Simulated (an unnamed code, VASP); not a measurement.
**BiTe: VASP beside the unnamed code**

```
Bi Te
1.0
     4.42200    0.00000    0.00000
    -2.21100    3.82956    0.00000
     0.00000    0.00000   23.80950
Bi Te
6 6
Direct
  0.00000 0.00000 0.12438
  0.00000 0.00000 0.87562
  0.33333 0.66667 0.29189
  0.66667 0.33333 0.70811
  0.66667 0.33333 0.46470
  0.33333 0.66667 0.53530
  0.33333 0.66667 0.05274
  0.66667 0.33333 0.94726
  0.66667 0.33333 0.20865
  0.33333 0.66667 0.79135
  0.00000 0.00000 0.36438
  0.00000 0.00000 0.63562
```

Change from the starting cell: z stretched by -1 %, ions relaxed.

Alike in both runs: functional PBE; k mesh 11 × 11 × 2; occupations fermi-dirac, width 0.05 eV; no spin polarisation.

The unnamed code relaxed the structure, and its values are those at the end. VASP's run is a single point on that final structure, the one shown.

|  | VASP | unnamed code |
| --- | --- | --- |
| version | VASP 6.6.1 | unnamed code |
| potentials or method | VASP PAW PBE potentials, release 64 (Bi_d, Te) | plane-wave PAW, scalar-relativistic |
| plane-wave cutoff (eV) | 520 | 420 |
| valence electrons in the cell | 126 | 186 |

The unnamed code gave:

```
pressure (GPa)                     : 2.4
rms of the force components (eV/Å) : 0.002
```

Q: What did VASP give for the same quantities?

A: Pressure (GPa): 2.4; rms of the force components (eV/Å): 0.007.

VASP's potentials hold 126 valence electrons a cell and the unnamed code's 186, so a difference there can come from the potentials and not from the codes. The unnamed code's warnings: stress scf threshold loose.

Spin-orbit coupling is off throughout.

Run times:

- unnamed code: 84 s of wall time on 4 threads of an Intel Xeon Platinum 8259CL (Skylake/Cascade Lake), started by `dft run input.yaml --threads 4 --pin off --max-ram 8192MiB --backend cpu --events-out ev --progress --plain --runs-dir out`.

Each time is that of a single run on a shared host, so it is rough. The unnamed code's time covers its whole relaxation, of 3 steps. The unnamed code was a development build.
